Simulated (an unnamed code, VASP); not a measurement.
CsH3 in VASP and in the unnamed code

```
CELL_PARAMETERS angstrom
7.98583 0.00000 0.00000
-3.99292 6.91594 0.00000
0.00000 0.00000 5.60370
ATOMIC_POSITIONS crystal
Cs 0.33333 0.66667 0.00000
H 0.00000 0.00000 0.56691
H 0.00000 0.00000 0.43309
H 0.33333 0.66667 0.50000
```

Alike in both runs: functional PBE; k mesh 6 × 6 × 6; occupations gaussian, width 0.02 eV; no spin polarisation.

The unnamed code relaxed the structure, and its values are those at the end. VASP's run is a single point on that final structure, the one shown.

|  | VASP | unnamed code |
| --- | --- | --- |
| version | VASP 6.6.1 | unnamed code |
| potentials or method | VASP PAW PBE potentials, release 64 (Cs_sv, H) | scalar-relativistic, plane waves, PAW |
| plane-wave cutoff (eV) | 520 | 420 |
| valence electrons in the cell | 12 | 12 |

The unnamed code gave:

```
gap on the k mesh at the Fermi level (eV) : 1.51
least direct gap on the mesh (eV)         : 1.52
pressure (GPa)                            : 0.0
rms of the force components (eV/Å)        : 0.004
```

**Question.** What did VASP give for the same quantities?

**Answer.** gap on the k mesh at the Fermi level (eV): 1.49; least direct gap on the mesh (eV): 1.50; pressure (GPa): 0.0; rms of the force components (eV/Å): 0.009.

The unnamed code's warnings: xc potential rough in thin density.

Neither program's run includes spin-orbit coupling.

Cost of the runs:

- unnamed code: 69 s of wall time on 1 thread of an Arm Neoverse V2, started by `dft run input.yaml --threads 1 --pin off --max-ram 2048MiB --backend cpu --events-out ev --progress --plain --runs-dir out`.

Each time is that of a single run on a host shared with other jobs, which can slow it. The unnamed code's time covers its whole relaxation, of 10 steps. The unnamed code was a development build. These times show the scale of the cost.
